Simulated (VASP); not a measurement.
# SnN2Cl6 (Fm-3m) in VASP: single point with PBE

Aim: the single point of SnN2Cl6 with PBE.

Everything below comes from runs of VASP 6.6.1. Logs are shortened: lines on timing, memory, paths and dates and some standing lists are left out, and cuts for length are marked.

## 1. The cell of the first run

Symmetry: Fm-3m, No. 225, cubic system. The conventional cell has a = 9.926 Å, b = 9.926 Å, c = 9.926 Å, α = 90.00°, β = 90.00°, γ = 90.00°. Within 3.2 Å of Sn (site symmetry m-3m) lie 6 Cl at 2.45 Å. N (site symmetry -43m) has 12 Cl at 3.51 Å and 4 Sn at 4.30 Å within 4.6 Å. Within 3.2 Å of Cl (site symmetry 4mm) lie 1 Sn at 2.45 Å.

## 2. Single point, PBE

INCAR

```
SYSTEM = SnN2Cl6
PREC = Accurate
ENCUT = 600
EDIFF = 1E-6
ISMEAR = -1
SIGMA = 0.1
LREAL = .False.
LASPH = .True.
NELM = 120
ALGO = Normal
ISIF = 2
LWAVE = .False.
LCHARG = .False.
GGA = PE
NBANDS = 43
GGA_COMPAT = .False.
```

KPOINTS

```
regular mesh
0
Gamma
  4 4 4
  0 0 0
```

POSCAR

```
SnN2Cl6
1.0
    0.0000000000      4.9632280000      4.9632280000
    4.9632280000      0.0000000000      4.9632280000
    4.9632280000      4.9632280000      0.0000000000
Sn N Cl
1 2 6
Direct
    0.0000000000      0.0000000000      0.0000000000
    0.7500000000      0.7500000000      0.7500000000
    0.2500000000      0.2500000000      0.2500000000
    0.7530330000      0.7530330000      0.2469670000
    0.2469670000      0.7530330000      0.2469670000
    0.7530330000      0.2469670000      0.2469670000
    0.2469670000      0.2469670000      0.7530330000
    0.7530330000      0.2469670000      0.7530330000
    0.2469670000      0.7530330000      0.7530330000
```

Potentials or basis: VASP PAW PBE potentials, release 64 (Sn_d, N, Cl).

Run with:

```
cat potpaw_PBE.64/Sn_d/POTCAR potpaw_PBE.64/N/POTCAR potpaw_PBE.64/Cl/POTCAR > POTCAR
mpirun -np 1 vasp_std > vasp.out
```

OUTCAR:

```text
SYSTEM = SnN2Cl6
   PREC = Accurate
   ENCUT = 600
   EDIFF = 1E-6
   ISMEAR = -1
   LREAL = .False.
   LASPH = .True.
   NELM = 120
   ISIF = 2
   GGA = PE

 ion  position               nearest neighbor table
   1  0.000  0.000  0.000-   4 2.45   5 2.45   6 2.45   7 2.45   8 2.45   9 2.45
   2  0.750  0.750  0.750-
   3  0.250  0.250  0.250-
   4  0.753  0.753  0.247-   1 2.45
   5  0.247  0.753  0.247-   1 2.45
   6  0.753  0.247  0.247-   1 2.45
   7  0.247  0.247  0.753-   1 2.45
   8  0.753  0.247  0.753-   1 2.45
   9  0.247  0.753  0.753-   1 2.45

  LATTYP: Found a face centered cubic cell.
 ALAT       =     9.9264560000

  Lattice vectors:

 A1 = (   0.0000000000,   4.9632280000,   4.9632280000)
 A2 = (   4.9632280000,   0.0000000000,   4.9632280000)
 A3 = (   4.9632280000,   4.9632280000,   0.0000000000)

Analysis of symmetry for initial positions (statically):
=====================================================================
 Subroutine PRICEL returns:
 Original cell was already a primitive cell.

 Routine SETGRP: Setting up the symmetry group for a
 face centered cubic supercell.

 Subroutine GETGRP returns: Found 48 space group operations
 (whereof 48 operations were pure point group operations)
 out of a pool of 48 trial point group operations.

The static configuration has the point symmetry O_h .

Analysis of symmetry for dynamics (positions and initial velocities):
=====================================================================
 Subroutine PRICEL returns:
 Original cell was already a primitive cell.

 Routine SETGRP: Setting up the symmetry group for a
 face centered cubic supercell.

 Subroutine GETGRP returns: Found 48 space group operations
 (whereof 48 operations were pure point group operations)
 out of a pool of 48 trial point group operations.

The dynamic configuration has the point symmetry O_h .

 Subroutine INISYM returns: Found 48 space group operations
 (whereof 48 operations are pure point group operations),
 and found     1 'primitive' translations

----------------------------------------------------------------------------------------

                                     Primitive cell

  volume of cell :     244.5247

  direct lattice vectors                    reciprocal lattice vectors
     0.000000000  4.963228000  4.963228000    -0.100740889  0.100740889  0.100740889
     4.963228000  0.000000000  4.963228000     0.100740889 -0.100740889  0.100740889
     4.963228000  4.963228000  0.000000000     0.100740889  0.100740889 -0.100740889

  length of vectors
     7.019064351  7.019064351  7.019064351     0.174488338  0.174488338  0.174488338

  position of ions in fractional coordinates (direct lattice)
     0.000000000  0.000000000  0.000000000
     0.750000000  0.750000000  0.750000000
     0.250000000  0.250000000  0.250000000
     0.753033000  0.753033000  0.246967000
     0.246967000  0.753033000  0.246967000
     0.753033000  0.246967000  0.246967000
     0.246967000  0.246967000  0.753033000
     0.753033000  0.246967000  0.753033000
     0.246967000  0.753033000  0.753033000

  ion indices of the primitive-cell ions
   primitive index   ion index
                 1           1
                 2           2
                 3           3
                 4           4
                 5           5
                 6           6
                 7           7
                 8           8
                 9           9

----------------------------------------------------------------------------------------

 KPOINTS: regular mesh

Automatic generation of k-mesh.
 Grid dimensions read from file:
 generate k-points for:    4    4    4

 Generating k-lattice:

  Cartesian coordinates                     Fractional coordinates (reciprocal lattice)
    -0.025185222  0.025185222  0.025185222     0.250000000  0.000000000  0.000000000
     0.025185222 -0.025185222  0.025185222     0.000000000  0.250000000  0.000000000
     0.025185222  0.025185222 -0.025185222     0.000000000  0.000000000  0.250000000

  Length of vectors
     0.043622084  0.043622084  0.043622084

  Shift w.r.t. Gamma in fractional coordinates (k-lattice)
     0.000000000  0.000000000  0.000000000

 Subroutine IBZKPT returns following result:
 ===========================================

 Found      8 irreducible k-points:

 Following reciprocal coordinates:
            Coordinates               Weight
  0.000000  0.000000  0.000000      1.000000
  0.250000  0.000000  0.000000      8.000000
  0.500000  0.000000  0.000000      4.000000
  0.250000  0.250000  0.000000      6.000000
  0.500000  0.250000  0.000000     24.000000
 -0.250000  0.250000  0.000000     12.000000
  0.500000  0.500000  0.000000      3.000000
 -0.250000  0.500000  0.250000      6.000000
   k-points           NKPTS =      8   k-points in BZ     NKDIM =      8   number of bands    NBANDS=     43
   number of dos      NEDOS =    301   number of ions     NIONS =      9
   total plane-waves  NPLWV = 175616
   dimension x,y,z NGX =    56 NGY =   56 NGZ =   56
   dimension x,y,z NGXF=   112 NGYF=  112 NGZF=  112
   ions per type =               1   2   6
   NGX,Y,Z   is equivalent  to a cutoff of  13.26, 13.26, 13.26 a.u.
   NGXF,Y,Z  is equivalent  to a cutoff of  26.53, 26.53, 26.53 a.u.
 SYSTEM =  SnN2Cl6
   PREC   = accura    normal or accurate (medium, high low for compatibility)
   ISTART =      0    job   : 0-new  1-cont  2-samecut
   ICHARG =      2    charge: 1-file 2-atom 10-const
   ISPIN  =      1    spin polarized calculation?
   LNONCOLLINEAR =      F non collinear calculations
   LSORBIT =      F    spin-orbit coupling
   LASPH  =      T    aspherical Exc in radial PAW
   ENCUT  =  600.0 eV  44.10 Ry    6.64 a.u.  14.02 14.02 14.02*2*pi/ulx,y,z
   NELM   =    120;   NELMIN=  2; NELMDL= -5     # of ELM steps
   EDIFF  = 0.1E-05   stopping-criterion for ELM
   LREAL  =      F    real-space projection
[... 7 lines left out ...]
   TEBEG  =    0.0;   TEEND  =   0.0 temperature during run
   PSTRESS=    0.0 pullay stress
   NELECT =      66.0000    total number of electrons
   NUPDOWN=      -1.0000    fix difference up-down
   EMIN   =  10.00;   EMAX   =-10.00  energy-range for DOS
   EFERMI =   0.00;   METHOD = LEGACY
   ISMEAR =    -1;   SIGMA  =   0.10  broadening in eV -4-tet -1-fermi 0-gaus
   EFERMI_NEDOS =   21; number of points for ismear=-14 and -15
   IALGO  =     38    algorithm
   IMIX   =      4    mixing-type and parameters
     AMIX     =   0.40;   BMIX     =  1.00
     AMIX_MAG =   1.60;   BMIX_MAG =  1.00
  volume/ion in A,a.u.               =      27.17       183.35
  Fermi-wavevector in a.u.,A,eV,Ry     =   1.057991  1.999313 15.229609  1.119345
  Thomas-Fermi vector in A             =   2.193284
   LORBIT       =      0    0 simple, 1 ext, 2 COOP (PROOUT), +10 PAW based schemes
   GGA     = PE    functional components
   LHFCALC =     F    Hartree Fock is set to
   AEXX    =    0.0000 exact exchange contribution
   IVDW    =     0    specifies the selected vdW correction
   LEPSILON=     F    determine dielectric tensor
   LRPA    =     F    only Hartree local field effects (RPA)
 non-spin polarized calculation
  energy-cutoff  :      600.00
  volume of cell :      244.52
 maximum number of plane-waves:      8192
   NGX = 29   NGY = 29   NGZ = 29

 number of electron      66.0000003 magnetization

 Free energy of the ion-electron system (eV)
  ---------------------------------------------------
  ext. energy  EPLUGINS =         0.00000000
  ---------------------------------------------------
  free energy    TOTEN  =       -20.00346407 eV

  energy without entropy =      -19.28230226  energy(sigma->0) =      -19.64288316

 E-fermi :  -0.7727     XC(G=0):  -7.9812

 val. band max:       -0.7791747129   @ k =  -0.2500   0.5000   0.2500
 cond. band min:      -0.7625091177   @ k =   0.2500   0.2500   0.0000
 fundamental gap:      0.0166655952
 Fermi energy:        -0.7726980670

 k-point     1 :       0.0000    0.0000    0.0000
  band No.  band energies     occupation
      1     -21.4078      2.00000
      2     -21.4078      2.00000
      3     -21.2441      2.00000
      4     -21.2441      2.00000
      5     -21.2441      2.00000
      6     -15.0385      2.00000
[... 35 lines left out ...]
     42       6.8962      0.00000
     43       8.2478      0.00000

 k-point     2 :       0.2500    0.0000    0.0000
  band No.  band energies     occupation
      1     -21.4079      2.00000
      2     -21.4079      2.00000
      3     -21.2441      2.00000
      4     -21.2441      2.00000
      5     -21.2441      2.00000
      6     -14.9742      2.00000
[... 35 lines left out ...]
     42       7.4046      0.00000
     43       8.6295      0.00000

 k-point     3 :       0.5000    0.0000    0.0000
  band No.  band energies     occupation
      1     -21.4079      2.00000
      2     -21.4079      2.00000
      3     -21.2441      2.00000
      4     -21.2441      2.00000
      5     -21.2441      2.00000
      6     -14.8902      2.00000
[... 35 lines left out ...]
     42       8.3319      0.00000
     43       8.6245      0.00000

 k-point     4 :       0.2500    0.2500    0.0000
  band No.  band energies     occupation
      1     -21.4080      2.00000
      2     -21.4078      2.00000
      3     -21.2441      2.00000
      4     -21.2441      2.00000
      5     -21.2441      2.00000
      6     -14.9536      2.00000
[... 35 lines left out ...]
     42       7.5570      0.00000
     43       8.8035      0.00000

 k-point     5 :       0.5000    0.2500    0.0000
  band No.  band energies     occupation
      1     -21.4081      2.00000
      2     -21.4079      2.00000
      3     -21.2441      2.00000
      4     -21.2441      2.00000
      5     -21.2441      2.00000
      6     -14.8706      2.00000
[... 35 lines left out ...]
     42       8.4106      0.00000
     43       9.1382      0.00000

 k-point     6 :      -0.2500    0.2500    0.0000
  band No.  band energies     occupation
      1     -21.4079      2.00000
      2     -21.4079      2.00000
      3     -21.2441      2.00000
      4     -21.2441      2.00000
      5     -21.2441      2.00000
      6     -14.8977      2.00000
[... 35 lines left out ...]
     42       8.1171      0.00000
     43       9.1238      0.00000

 k-point     7 :       0.5000    0.5000    0.0000
  band No.  band energies     occupation
      1     -21.4082      2.00000
      2     -21.4078      2.00000
      3     -21.2441      2.00000
      4     -21.2441      2.00000
      5     -21.2441      2.00000
      6     -14.8472      2.00000
[... 35 lines left out ...]
     42       8.5322      0.00000
     43       8.9735      0.00000

 k-point     8 :      -0.2500    0.5000    0.2500
  band No.  band energies     occupation
      1     -21.4081      2.00000
      2     -21.4079      2.00000
      3     -21.2441      2.00000
      4     -21.2441      2.00000
      5     -21.2441      2.00000
      6     -14.8421      2.00000
[... 35 lines left out ...]
     42       9.0772      0.00000
     43       9.2572      0.00000

------------------------ aborting loop because EDIFF is reached ----------------------------------------

  FORCE on cell =-STRESS in cart. coord.  units (eV):
  Direction    XX          YY          ZZ          XY          YZ          ZX
  --------------------------------------------------------------------------------------
  -------------------------------------------------------------------------------------
  Total       -1.8064106     -1.8064106     -1.8064106     -0.0000000      0.0000000     -0.0000000
  in kB      -11.8359840    -11.8359840    -11.8359840     -0.0000000      0.0000000     -0.0000000
  external PRESSURE =     -11.8359840 kB  Pullay stress =       0.0000000 kB

 VOLUME and BASIS-vectors are now :
 -----------------------------------------------------------------------------
  energy-cutoff  :      600.00
  volume of cell :      244.52
      direct lattice vectors                 reciprocal lattice vectors
     0.000000000  4.963228000  4.963228000    -0.100740889  0.100740889  0.100740889
     4.963228000  0.000000000  4.963228000     0.100740889 -0.100740889  0.100740889
     4.963228000  4.963228000  0.000000000     0.100740889  0.100740889 -0.100740889

 POSITION                                       TOTAL-FORCE (eV/Angst)
 -----------------------------------------------------------------------------------
      0.00000      0.00000      0.00000         0.000000      0.000000      0.000000
      7.44484      7.44484      7.44484        -0.000000      0.000000      0.000000
      2.48161      2.48161      2.48161         0.000000      0.000000      0.000000
      4.96323      4.96323      7.47495         0.000000      0.000000     -0.060822
      4.96323      2.45151      4.96323         0.000000      0.060822      0.000000
      2.45151      4.96323      4.96323         0.060822      0.000000      0.000000
      4.96323      4.96323      2.45151         0.000000      0.000000      0.060822
      4.96323      7.47495      4.96323         0.000000     -0.060822      0.000000
      7.47495      4.96323      4.96323        -0.060822      0.000000      0.000000
 -----------------------------------------------------------------------------------
    total drift:                               -0.000000      0.000000      0.000000

  FREE ENERGIE OF THE ION-ELECTRON SYSTEM (eV)
  ---------------------------------------------------
  free  energy   TOTEN  =       -20.0034640728 eV

  energy  without entropy=      -19.2823022563  energy(sigma->0) =      -19.64288316
```

Wall time 5.1 min (1 thread of Intel Xeon 8259CL, shared host); peak memory 0.46 GiB.

Results:

```yaml
Free_energy: -20.0035 eV
Pressure: -1.2 GPa
Largest_force: 0.061 eV/Å
Band_gap_on_the_k_mesh: zero (bands 33 and 34 overlap by 0.21 eV)
```

Forces on the atoms (eV/Å):
```
Sn   0.000  0.000  0.000
N    0.000  0.000  0.000
N    0.000  0.000  0.000
Cl   0.000  0.000 -0.061
Cl   0.000  0.061  0.000
Cl   0.061  0.000  0.000
Cl   0.000  0.000  0.061
Cl   0.000 -0.061  0.000
Cl  -0.061  0.000  0.000
```

Caveat: spin-orbit coupling is left out, which moves the levels of the heavy elements.
